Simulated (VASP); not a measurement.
# Pd3PtS8 (P-3m1) in VASP: single point with PBE

Aim: the single point of Pd3PtS8 with PBE.

Everything below comes from runs of VASP 6.6.1. Logs are shortened: lines on timing, memory, paths and dates and some standing lists are left out, and cuts for length are marked.

## 1. The cell of the first run

Symmetry: P-3m1, No. 164, trigonal system. The conventional cell has a = 3.562 Å, b = 3.562 Å, c = 25.019 Å, α = 90.00°, β = 90.00°, γ = 120.00°. Within 3.2 Å of Pd (site symmetry 3m) lie 6 S at 2.40 Å. Within 3.2 Å of Pd (site symmetry -3m) lie 6 S at 2.40 Å. Within 3.2 Å of Pt (site symmetry -3m) lie 6 S at 2.40 Å. Within 3.3 Å of S (site symmetry 3m) lie 3 Pt at 2.40 Å and 3 S at 3.21 Å. S (site symmetry 3m) has 3 Pd at 2.40 Å and 3 S at 3.21 Å within 3.3 Å. S (site symmetry 3m) has 3 Pd at 2.40 Å and 3 S at 3.21 Å within 3.3 Å. Within 3.3 Å of S (site symmetry 3m) lie 3 Pd at 2.40 Å and 3 S at 3.21 Å.

## 2. Single point, PBE

INCAR

```
SYSTEM = Pd3PtS8
  PREC = Accurate
  ENCUT = 520
  EDIFF = 1E-6
  ISMEAR = 0
  SIGMA = 0.02
  LREAL = .FALSE.
  LASPH = .TRUE.
  NELM = 60
  ALGO = Normal
  ISIF = 2
  LWAVE = .FALSE.
  LCHARG = .TRUE.
  GGA = PE
  LELF = .TRUE.
  LVHAR = .TRUE.
  NBANDS = 56
```

KPOINTS

```
regular mesh
0
G
  12 12 2
  0 0 0
```

POSCAR

```
Pd3PtS8
1.0
    3.5619732533      0.0000000000      0.0000000000
   -1.7809866267      3.0847593249      0.0000000000
    0.0000000000      0.0000000000     25.0186281802
Pd Pt S
3 1 8
Direct
    0.0000000000      0.0000000000      0.2517411021
    0.0000000000      0.0000000000      0.5000000000
    0.0000000000      0.0000000000      0.7482588979
    0.0000000000      0.0000000000      0.0000000000
    0.3333333333      0.6666666667      0.0493871533
    0.3333333333      0.6666666667      0.3011132837
    0.3333333333      0.6666666667      0.5493776021
    0.3333333333      0.6666666667      0.7976360206
    0.6666666667      0.3333333333      0.2023639794
    0.6666666667      0.3333333333      0.4506223979
    0.6666666667      0.3333333333      0.6988867163
    0.6666666667      0.3333333333      0.9506128467
```

Potentials or basis: VASP PAW PBE potentials, release 64 (Pd, Pt, S).

The run is started by

```
> cat potpaw_PBE.64/Pd/POTCAR potpaw_PBE.64/Pt/POTCAR potpaw_PBE.64/S/POTCAR > POTCAR
> mpirun -np 1 vasp_std > vasp.out
```

OUTCAR:

```text
SYSTEM = Pd3PtS8
   PREC = Accurate
   ENCUT = 520
   EDIFF = 1E-6
   ISMEAR = 0
   LREAL = .FALSE.
   LASPH = .TRUE.
   NELM = 60
   ISIF = 2
   GGA = PE

 ion  position               nearest neighbor table
   1  0.000  0.000  0.252-   6 2.40   6 2.40   6 2.40   9 2.40   9 2.40   9 2.40
   2  0.000  0.000  0.500-   7 2.40  10 2.40   7 2.40  10 2.40  10 2.40   7 2.40
   3  0.000  0.000  0.748-  11 2.40  11 2.40  11 2.40   8 2.40   8 2.40   8 2.40
   4  0.000  0.000  0.000-   5 2.40  12 2.40   5 2.40  12 2.40  12 2.40   5 2.40
   5  0.333  0.667  0.049-   4 2.40   4 2.40   4 2.40
   6  0.333  0.667  0.301-   1 2.40   1 2.40   1 2.40
   7  0.333  0.667  0.549-   2 2.40   2 2.40   2 2.40
   8  0.333  0.667  0.798-   3 2.40   3 2.40   3 2.40
   9  0.667  0.333  0.202-   1 2.40   1 2.40   1 2.40
  10  0.667  0.333  0.451-   2 2.40   2 2.40   2 2.40
  11  0.667  0.333  0.699-   3 2.40   3 2.40   3 2.40
  12  0.667  0.333  0.951-   4 2.40   4 2.40   4 2.40

  LATTYP: Found a hexagonal cell.
 ALAT       =     3.5619732533
 C/A-ratio  =     7.0238113543

  Lattice vectors:

 A1 = (   3.5619732533,   0.0000000000,   0.0000000000)
 A2 = (  -1.7809866267,   3.0847593249,   0.0000000000)
 A3 = (   0.0000000000,   0.0000000000,  25.0186281802)

Analysis of symmetry for initial positions (statically):
=====================================================================
 Subroutine PRICEL returns:
 Original cell was already a primitive cell.

 Routine SETGRP: Setting up the symmetry group for a
 hexagonal supercell.

 Subroutine GETGRP returns: Found 12 space group operations
 (whereof 12 operations were pure point group operations)
 out of a pool of 24 trial point group operations.

The static configuration has the point symmetry D_3d.

Analysis of symmetry for dynamics (positions and initial velocities):
=====================================================================
 Subroutine PRICEL returns:
 Original cell was already a primitive cell.

 Routine SETGRP: Setting up the symmetry group for a
 hexagonal supercell.

 Subroutine GETGRP returns: Found 12 space group operations
 (whereof 12 operations were pure point group operations)
 out of a pool of 24 trial point group operations.

The dynamic configuration has the point symmetry D_3d.

 Subroutine INISYM returns: Found 12 space group operations
 (whereof 12 operations are pure point group operations),
 and found     1 'primitive' translations

----------------------------------------------------------------------------------------

                                     Primitive cell

  volume of cell :     274.9004

  direct lattice vectors                    reciprocal lattice vectors
     3.561973253  0.000000000  0.000000000     0.280743265  0.162087199  0.000000000
    -1.780986627  3.084759325  0.000000000     0.000000000  0.324174399  0.000000000
     0.000000000  0.000000000 25.018628180     0.000000000  0.000000000  0.039970217

  length of vectors
     3.561973253  3.561973253 25.018628180     0.324174399  0.324174399  0.039970217

  position of ions in fractional coordinates (direct lattice)
     0.000000000  0.000000000  0.251741102
     0.000000000  0.000000000  0.500000000
     0.000000000  0.000000000  0.748258898
     0.000000000  0.000000000  0.000000000
     0.333333333  0.666666667  0.049387153
     0.333333333  0.666666667  0.301113284
     0.333333333  0.666666667  0.549377602
     0.333333333  0.666666667  0.797636021
     0.666666667  0.333333333  0.202363979
     0.666666667  0.333333333  0.450622398
     0.666666667  0.333333333  0.698886716
     0.666666667  0.333333333  0.950612847

  ion indices of the primitive-cell ions
   primitive index   ion index
                 1           1
                 2           2
                 3           3
                 4           4
                 5           5
                 6           6
                 7           7
                 8           8
                 9           9
                10          10
                11          11
                12          12

----------------------------------------------------------------------------------------

 KPOINTS: regular mesh

Automatic generation of k-mesh.
 Grid dimensions read from file:
 generate k-points for:   12   12    2

 Generating k-lattice:

  Cartesian coordinates                     Fractional coordinates (reciprocal lattice)
     0.023395272  0.013507267  0.000000000     0.083333333  0.000000000  0.000000000
     0.000000000  0.027014533  0.000000000     0.000000000  0.083333333  0.000000000
     0.000000000  0.000000000  0.019985109     0.000000000  0.000000000  0.500000000

  Length of vectors
     0.027014533  0.027014533  0.019985109

  Shift w.r.t. Gamma in fractional coordinates (k-lattice)
     0.000000000  0.000000000  0.000000000

 Subroutine IBZKPT returns following result:
 ===========================================

 Found     38 irreducible k-points:

 Following reciprocal coordinates:
            Coordinates               Weight
  0.000000  0.000000  0.000000      1.000000
  0.083333 -0.000000  0.000000      6.000000
  0.166667 -0.000000  0.000000      6.000000
  0.250000  0.000000  0.000000      6.000000
  0.333333  0.000000  0.000000      6.000000
  0.416667 -0.000000  0.000000      6.000000
[... 16 lines left out ...]
  0.250000  0.000000  0.500000      6.000000
  0.333333  0.000000  0.500000      6.000000
 [... further k-points ...]
   k-points           NKPTS =     38   k-points in BZ     NKDIM =     38   number of bands    NBANDS=     56
   number of dos      NEDOS =    301   number of ions     NIONS =     12
   total plane-waves  NPLWV = 150528
   dimension x,y,z NGX =    28 NGY =   28 NGZ =  192
   dimension x,y,z NGXF=    56 NGYF=   56 NGZF=  384
   ions per type =               3   1   8
   NGX,Y,Z   is equivalent  to a cutoff of  13.07, 13.07, 12.76 a.u.
   NGXF,Y,Z  is equivalent  to a cutoff of  26.14, 26.14, 25.52 a.u.
 SYSTEM =  Pd3PtS8
   PREC   = accura    normal or accurate (medium, high low for compatibility)
   ISTART =      0    job   : 0-new  1-cont  2-samecut
   ICHARG =      2    charge: 1-file 2-atom 10-const
   ISPIN  =      1    spin polarized calculation?
   LNONCOLLINEAR =      F non collinear calculations
   LSORBIT =      F    spin-orbit coupling
   LASPH  =      T    aspherical Exc in radial PAW
   ENCUT  =  520.0 eV  38.22 Ry    6.18 a.u.   6.62  6.62 46.52*2*pi/ulx,y,z
   NELM   =     60;   NELMIN=  2; NELMDL= -5     # of ELM steps
   EDIFF  = 0.1E-05   stopping-criterion for ELM
   LREAL  =      F    real-space projection
   EDIFFG = 0.1E-04   stopping-criterion for IOM
   NSW    =      0    number of steps for IOM
   IBRION =     -1    ionic relax: 0-MD 1-quasi-New 2-CG
   NFREE  =      0    steps in history (QN), initial steepest desc. (CG)
   ISIF   =      2    stress and relaxation
   ISYM   =      2    0-nonsym 1-usesym 2-fastsym
   POTIM  = 0.5000    time-step for ionic-motion
   TEBEG  =    0.0;   TEEND  =   0.0 temperature during run
   PSTRESS=    0.0 pullay stress
   NELECT =      88.0000    total number of electrons
   NUPDOWN=      -1.0000    fix difference up-down
   EMIN   =  10.00;   EMAX   =-10.00  energy-range for DOS
   EFERMI =   0.00;   METHOD = LEGACY
   ISMEAR =     0;   SIGMA  =   0.02  broadening in eV -4-tet -1-fermi 0-gaus
   EFERMI_NEDOS =   21; number of points for ismear=-14 and -15
   IALGO  =     38    algorithm
   IMIX   =      4    mixing-type and parameters
     AMIX     =   0.40;   BMIX     =  1.00
     AMIX_MAG =   1.60;   BMIX_MAG =  1.00
  volume/ion in A,a.u.               =      22.91       154.59
  Fermi-wavevector in a.u.,A,eV,Ry     =   1.119895  2.116294 17.063943  1.254164
  Thomas-Fermi vector in A             =   2.256537
   LORBIT       =      0    0 simple, 1 ext, 2 COOP (PROOUT), +10 PAW based schemes
   GGA     = PE    functional components
   LHFCALC =     F    Hartree Fock is set to
   AEXX    =    0.0000 exact exchange contribution
   IVDW    =     0    specifies the selected vdW correction
   LEPSILON=     F    determine dielectric tensor
   LRPA    =     F    only Hartree local field effects (RPA)
 non-spin polarized calculation
 Gauss-broadening in eV      SIGMA  =   0.02
  energy-cutoff  :      520.00
  volume of cell :      274.90
 maximum number of plane-waves:      7485
 NGX is ok and might be reduce to    28
   NGX = 13   NGY = 13   NGZ = 93

 number of electron      88.0000006 magnetization

 Free energy of the ion-electron system (eV)
  ---------------------------------------------------
  ext. energy  EPLUGINS =         0.00000000
  ---------------------------------------------------
  free energy    TOTEN  =       -57.44439841 eV

  energy without entropy =      -57.44439841  energy(sigma->0) =      -57.44439841

 E-fermi :   3.4956     XC(G=0):  -9.1131

 val. band max:        3.3806678899   @ k =   0.1667  -0.0000   0.5000
 cond. band min:       4.2548038370   @ k =   0.2500   0.0000   0.5000
 fundamental gap:      0.8741359472
 Fermi energy:         3.4955594926

 k-point     1 :       0.0000    0.0000    0.0000
  band No.  band energies     occupation
      1     -10.8505      2.00000
      2     -10.2649      2.00000
      3     -10.2481      2.00000
      4     -10.2290      2.00000
      5      -8.6640      2.00000
      6      -8.4768      2.00000
[... 48 lines left out ...]
     55       9.4567      0.00000
     56       9.5260      0.00000

 k-point     2 :       0.0833   -0.0000    0.0000
  band No.  band energies     occupation
      1     -10.7648      2.00000
      2     -10.1914      2.00000
      3     -10.1748      2.00000
      4     -10.1557      2.00000
      5      -8.6824      2.00000
      6      -8.4818      2.00000
[... 48 lines left out ...]
     55       9.7733      0.00000
     56       9.9032      0.00000

 k-point     3 :       0.1667   -0.0000    0.0000
  band No.  band energies     occupation
      1     -10.5182      2.00000
      2      -9.9805      2.00000
      3      -9.9644      2.00000
      4      -9.9458      2.00000
      5      -8.7338      2.00000
      6      -8.4969      2.00000
[... 1172 lines left out ...]
 k-point    23 :       0.2500    0.0000    0.5000
  band No.  band energies     occupation
      1     -10.1461      2.00000
      2      -9.6632      2.00000
      3      -9.6474      2.00000
      4      -9.6309      2.00000
      5      -8.8047      2.00000
      6      -8.5227      2.00000
[... 48 lines left out ...]
     55      10.1169      0.00000
     56      10.2103      0.00000

 k-point    24 :       0.3333    0.0000    0.5000
  band No.  band energies     occupation
      1      -9.7214      2.00000
      2      -9.2968      2.00000
      3      -9.2838      2.00000
      4      -9.2693      2.00000
      5      -8.8714      2.00000
      6      -8.5571      2.00000
[... 48 lines left out ...]
     55       9.6866      0.00000
     56       9.8345      0.00000

 [... further k-points ...]

------------------------ aborting loop because EDIFF is reached ----------------------------------------

  FORCE on cell =-STRESS in cart. coord.  units (eV):
  Direction    XX          YY          ZZ          XY          YZ          ZX
  --------------------------------------------------------------------------------------
  -------------------------------------------------------------------------------------
  Total       -0.5286443     -0.5286443     -0.2955405      0.0000000      0.0000000      0.0000000
  in kB       -3.0810498     -3.0810498     -1.7224719      0.0000000      0.0000000      0.0000000
  external PRESSURE =      -2.6281905 kB  Pullay stress =       0.0000000 kB

 VOLUME and BASIS-vectors are now :
 -----------------------------------------------------------------------------
  energy-cutoff  :      520.00
  volume of cell :      274.90
      direct lattice vectors                 reciprocal lattice vectors
     3.561973253  0.000000000  0.000000000     0.280743265  0.162087199  0.000000000
    -1.780986627  3.084759325  0.000000000     0.000000000  0.324174399  0.000000000
     0.000000000  0.000000000 25.018628180     0.000000000  0.000000000  0.039970217

 POSITION                                       TOTAL-FORCE (eV/Angst)
 -----------------------------------------------------------------------------------
      0.00000      0.00000      6.29822         0.000000      0.000000      0.001092
      0.00000      0.00000     12.50931        -0.000000      0.000000      0.000000
      0.00000      0.00000     18.72041        -0.000000      0.000000     -0.001092
      0.00000      0.00000      0.00000        -0.000000      0.000000      0.000000
     -0.00000      2.05651      1.23560        -0.000000     -0.000000     -0.038126
     -0.00000      2.05651      7.53344        -0.000000     -0.000000     -0.026478
     -0.00000      2.05651     13.74467         0.000000      0.000000     -0.026574
     -0.00000      2.05651     19.95576        -0.000000      0.000000     -0.025809
      1.78099      1.02825      5.06287         0.000000     -0.000000      0.025809
      1.78099      1.02825     11.27395        -0.000000     -0.000000      0.026574
      1.78099      1.02825     17.48519         0.000000      0.000000      0.026478
      1.78099      1.02825     23.78303         0.000000      0.000000      0.038126
 -----------------------------------------------------------------------------------
    total drift:                               -0.000000      0.000000      0.000000

  FREE ENERGIE OF THE ION-ELECTRON SYSTEM (eV)
  ---------------------------------------------------
  free  energy   TOTEN  =       -57.4443984139 eV

  energy  without entropy=      -57.4443984139  energy(sigma->0) =      -57.44439841
```

It took 18 min on 1 thread of Intel Xeon Platinum 8175M at 2.50GHz (Skylake/Cascade Lake), shared host; peak memory 0.7 GiB.

What came out:

```yaml
Free_energy: -57.4444 eV
Pressure: -0.3 GPa
Largest_force: 0.038 eV/Å
Band_gap_on_the_k_mesh: 0.87 eV (least direct gap 1.02 eV)
```

Forces on the atoms (eV/Å):
```
Pd   0.000  0.000  0.001
Pd   0.000  0.000  0.000
Pd   0.000  0.000 -0.001
Pt   0.000  0.000  0.000
S    0.000  0.000 -0.038
S    0.000  0.000 -0.026
S    0.000  0.000 -0.027
S    0.000  0.000 -0.026
S    0.000  0.000  0.026
S    0.000  0.000  0.027
S    0.000  0.000  0.026
S    0.000  0.000  0.038
```

Caveat: spin-orbit coupling is left out, which moves the levels of the heavy elements; this functional lacks dispersion, which binds layers or chains, so the pressure and a relaxed spacing across them are unreliable.
